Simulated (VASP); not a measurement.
Crystal: Ga4As3P.

```
P Ga As
1.0
     3.83178    0.00000    0.00000
     0.00000    7.66356    0.00000
     0.00000    0.00000    5.41895
P Ga As
1 4 3
Cartesian
  0.0000 0.0000 0.0000
  1.9159 0.0000 4.0642
  0.0000 5.7477 1.3547
  1.9159 3.8318 4.0642
  0.0000 1.9159 1.3547
  1.9159 5.7477 2.7095
  0.0000 3.8318 0.0000
  1.9159 1.9159 2.7095
```

| Quantity | Value |
| --- | --- |
| Program | VASP 6.6.1 |
| Task | relaxation of cell and atoms |
| Functional | PBE |
| Potentials or basis | VASP PAW PBE potentials, release 64 (P, Ga_d, As) |
| Cutoff | 600 eV |
| k mesh | 6 × 4 × 4 |
| Occupations | fermi-dirac, width 0.02 eV |
| Spin | no spin polarisation |

At the start: pressure 13.2 GPa; volume 19.89 Å³/atom.

**Question.** How do energy, volume and symmetry change on relaxing?

**Answer.** Over 27 steps the energy falls by 121.6 meV/atom and the volume is 22.99 Å³/atom (+15.6 %); space group Pmm2 (No. 25, to 0.1 Å) before and after.

Step by step:
```
step  energy change (eV)  largest force (eV/Å)  pressure (GPa)  volume (Å³)
   1              0.0000                0.9325           13.24       159.13
   2             -0.7232                0.1704           -4.29       200.05
   3             -0.9480                0.3314           -0.13       184.52
   4             -0.9477                0.3203           -0.48       185.05
   5             -0.9616                0.1813           -0.27       184.77
   6             -0.9691                0.1246           -0.15       184.35
   7             -0.9718                0.0614            0.12       183.63
   8             -0.9719                0.0502            0.19       183.41
   9             -0.9725                0.0345           -0.02       184.09
  10             -0.9725                0.0315            0.02       183.98
  11             -0.9725                0.0315           -0.04       184.02
  12             -0.9725                0.0318           -0.01       183.99
  13             -0.9726                0.0113           -0.04       184.01
  14             -0.9726                0.0097           -0.03       184.02
  15             -0.9726                0.0175           -0.06       184.04
  16             -0.9726                0.0089           -0.02       184.02
  17             -0.9726                0.0125           -0.03       184.03
  18             -0.9726                0.0095           -0.04       184.03
  19             -0.9726                0.0103            0.09       183.82
  20             -0.9727                0.0126            0.00       183.89
  21             -0.9727                0.0106            0.05       183.88
  22             -0.9727                0.0122            0.03       183.89
  23             -0.9727                0.0055           -0.01       183.88
  24             -0.9727                0.0052            0.02       183.88
  25             -0.9727                0.0026           -0.05       183.98
  26             -0.9727                0.0071            0.01       183.95
  27             -0.9727                0.0026           -0.03       183.96
```

Final structure:
```xyz
8
Lattice="4.0249 0.0000 0.0000 0.0000 8.0461 0.0000 0.0000 0.0000 5.6804" Properties=species:S:1:pos:R:3 pbc="T T T"
P     0.0000    0.0000    5.6792
Ga    2.0125    0.0000    4.3353
Ga    0.0000    6.0950    1.3941
Ga    2.0125    4.0230    4.2370
Ga    0.0000    1.9511    1.3941
As    2.0125    6.0672    2.8400
As    0.0000    4.0230    0.0017
As    2.0125    1.9789    2.8400
```

Caveat: the volume moved by over 15 % at a fixed basis, so the end points are rough.

The PBE cell relaxation behind this (8 atoms in its input) took 16 min on 4 MPI ranks of Intel Xeon Platinum 8259CL (Skylake/Cascade Lake). The command was `mpirun -np 4 vasp_std > vasp.out`. The host was shared with other jobs.
